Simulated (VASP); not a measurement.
# Mn: single point with revPBE

Mn:

```
Mn
1.0
     2.59142    0.00000    0.00000
    -1.29571    2.24424    0.00000
     0.00000    0.00000    4.18931
Mn
2
Direct
  0.33333 0.66667 0.25000
  0.66667 0.33333 0.75000
```

This cell differs from its parent crystal: volume scaled by 1.12.

| Quantity | Value |
| --- | --- |
| Program | VASP 6.6.1 |
| Task | single point |
| Functional | revPBE |
| Potentials or basis | VASP PAW PBE potentials, release 64 (Mn_pv) |
| Cutoff | 520 eV |
| k mesh | 16 × 16 × 9 |
| Occupations | fermi-dirac, width 0.1 eV |
| Spin | no spin polarisation |

```
Pressure               : -23.3 GPa
Band gap on the k mesh : zero (band 13 reaches 9.62 eV, above the bottom of band 14 at 7.99 eV)
```

Stress tensor (GPa, compression positive):
```
-23.17   0.00   0.00
  0.00 -23.17   0.00
  0.00   0.00 -23.51
```

Levels at points of the mesh, in eV from the Fermi level:
```csv
k point,band 10,band 11,band 12,band 13,band 14,band 15,band 16,band 17
"(0.00, 0.00, 0.00)",-0.79,-0.79,-0.40,-0.40,0.04,0.04,0.58,1.34
"(0.50, 0.00, 0.00)",-1.26,-0.96,-0.79,-0.36,1.49,1.63,1.67,3.02
```

It took 31 s on 1 thread of AMD EPYC 9R45 96-Core Processor (Zen 5) (shared host), peak memory 0.14 GiB.

Caveat: the PAW data sets were made with another functional, which shifts forces and pressure a little; the run has no spin polarisation. Spin polarisation is off, so any magnetic state and its effect on volume and gap are missing.
